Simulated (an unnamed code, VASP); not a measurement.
**I: VASP beside the unnamed code**

INCAR

```
SYSTEM = I
PREC = Accurate ; ENCUT = 600
EDIFF = 1E-7 ; ISMEAR = -1
SIGMA = 0.05 ; LREAL = .False.
LASPH = .True. ; NELM = 80
ALGO = Normal ; ISIF = 3
LWAVE = .False. ; LCHARG = .False.
GGA = PS ; IBRION = 2
NSW = 80 ; EDIFFG = -0.005
```

Contents of KPOINTS:

```
Automatic mesh
0
Gamma
  7 7 11
  0 0 0
```

POSCAR

```
I
1.0
    2.5383465792     -3.7066249365      0.0000000000
    2.5383465792      3.7066249365      0.0000000000
   -1.6208748370      0.0000000000      2.3810977968
I
1
Direct
    0.5000000000      0.5000000000      0.5000000000
```

The input input.yaml:

```yaml
crystal:
  lattice:
    - [2.5383465792, -3.7066249365, 0.0]
    - [2.5383465792, 3.7066249365, 0.0]
    - [-1.620874837, 0.0, 2.3810977968]
  atoms:
    - { symbol: I, position: [0.5, 0.5, 0.5] }
kpoints:
  mp_grid: { grid: [7, 7, 11] }
scf:
  occupations: { method: fermi_dirac, width: 0.05 }
hamiltonian:
  xc: pbesol
  pseudopotentials: { kind: all_electron, lapw: { basis_error: 0.001 } }
output:
  forces: true
  stress: true
relax:
  f_tol: 0.005
  max_steps: 60
  cell: {}
```

Alike in both runs: task relaxation of cell and atoms; functional PBEsol; k mesh 7 × 7 × 11; occupations fermi-dirac, width 0.05 eV; no spin polarisation.

```csv
,VASP,unnamed code
version,VASP 6.6.1,unnamed code
potentials or method,"VASP PAW PBE potentials, release 64 (I), cutoff 600 eV","all-electron LAPW, scalar-relativistic"
```

```csv
,VASP,unnamed code,unnamed code less VASP
relaxed volume (Å³/atom),38.06,38.12,+0.059
relaxed length of the cell vector where the two differ most in proportion (Å),4.483,4.487,+0.0034
```

VASP's potentials were made for PBE, not for PBEsol. The unnamed code ran all-electron here, and VASP with PAW potentials.

Spin-orbit coupling is off throughout. Noted on VASP's run: the volume moved by over 15 %.

Time and hardware:

- unnamed code: 191 s of wall time on 1 thread of an Arm Neoverse V2, started by `dft run input.yaml --threads 1 --pin off --max-ram 3072MiB --backend cpu --events-out ev --progress --plain --runs-dir out`.

Each time is that of a single run on a host shared with other jobs, which can slow it. The unnamed code's time covers its whole relaxation, of 22 steps. The unnamed code was a development build.
